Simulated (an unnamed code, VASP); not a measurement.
# PbS in VASP and in the unnamed code

```
Pb S
1.0
     3.55098    0.00000    0.00000
    -1.77549    3.07524    0.00000
     0.00000    0.00000    6.66606
Pb S
2 2
Direct
  0.66667 0.33333 0.75000
  0.33333 0.66667 0.25000
  0.00000 0.00000 0.00000
  0.00000 0.00000 0.50000
```

Alike in both runs: task relaxation of cell and atoms; functional PBE; k mesh 6 × 6 × 4; occupations gaussian, width 0.1 eV; no spin polarisation.

|  | VASP | unnamed code |
| --- | --- | --- |
| version | VASP 6.6.1 | unnamed code |
| potentials or method | VASP PAW PBE potentials, release 64 (Pb_d, S), cutoff 600 eV | scalar-relativistic, plane waves, PAW |
| valence electrons in the cell | 40 | 40 |

|  | VASP | unnamed code | unnamed code less VASP |
| --- | --- | --- | --- |
| gap on the k mesh at the Fermi level, each at its own relaxed structure (eV) | 0.23 | 0.23 | +0.004 |
| relaxed volume (Å³/atom) | 27.02 | 27.08 | +0.059 |
| relaxed cell length with the largest relative difference (Å) | 4.119 | 4.122 | +0.0034 |

Spin-orbit coupling is off throughout. Noted on VASP's run: the volume moved by over 15 %.

Cost of the runs:

|  | VASP | unnamed code |
| --- | --- | --- |
| wall time | not given | 28 s |
| run on | 1 core | 1 thread |
| processor | Intel Xeon 6975P-C | Arm Neoverse V1 |
| launch command | `mpirun -np 1 vasp_std > vasp.out` | `dft run input.yaml --threads 1 --pin off --max-ram 2560MiB --backend cpu --events-out ev --progress --plain --runs-dir out` |

Each time is that of a single run on a shared host, so it is rough. The unnamed code's time covers its whole relaxation, of 9 steps. The unnamed code was a development build.
